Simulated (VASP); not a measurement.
Here is a VASP 6.6.1 calculation.

INCAR

```
SYSTEM = ZrO2
ALGO = Normal ; EDIFF = 1E-6
ENCUT = 600 ; GGA = PE
GGA_COMPAT = .False. ; ISIF = 2
ISMEAR = 0 ; LASPH = .True.
LCHARG = .True. ; LELF = .True.
LREAL = .False. ; LVHAR = .True.
LWAVE = .False. ; NBANDS = 19
NELM = 120 ; PREC = Accurate
SIGMA = 0.01
```

The input KPOINTS:

```
Automatic mesh
0
Gamma
  1 1 1
  0.5 0.5 0.5
```

The input POSCAR:

```
ZrO2
1.0
    0.0000000000      2.4199695200      2.4199695200
    2.4199695200      0.0000000000      2.4199695200
    2.4199695200      2.4199695200      0.0000000000
Zr O
1 2
Direct
    0.0000000000      0.0000000000      0.0000000000
    0.2650000000      0.2500000000      0.2400000000
    0.7738883800      0.7622290800      0.6831204600
```

Potentials or basis: VASP PAW PBE potentials, release 64 (Zr_sv, O).

Launch:

```sh
$ cat potpaw_PBE.64/Zr_sv/POTCAR potpaw_PBE.64/O/POTCAR > POTCAR
$ mpirun -np 1 vasp_std > vasp.out
```

(1) Predict the band gap on the k mesh.

(2) What does it give for the largest force?

(3) What does it give for the pressure?

Results:

(1) 5.56 eV, indirect (least direct gap 5.63 eV).

(2) 4.566 eV/Å.

(3) 66.2 GPa.

Caveat: the k points lie up to 2.25 Å⁻¹ apart; forces of over 1 eV/Å act on the atoms, so gaps and moduli don't describe the material at rest.

Run time: the PBE single point behind this (3 atoms in its input) took 6.9 s of wall time on one MPI rank of Intel Xeon 6975P-C. The host was shared with other jobs, which can slow a run.
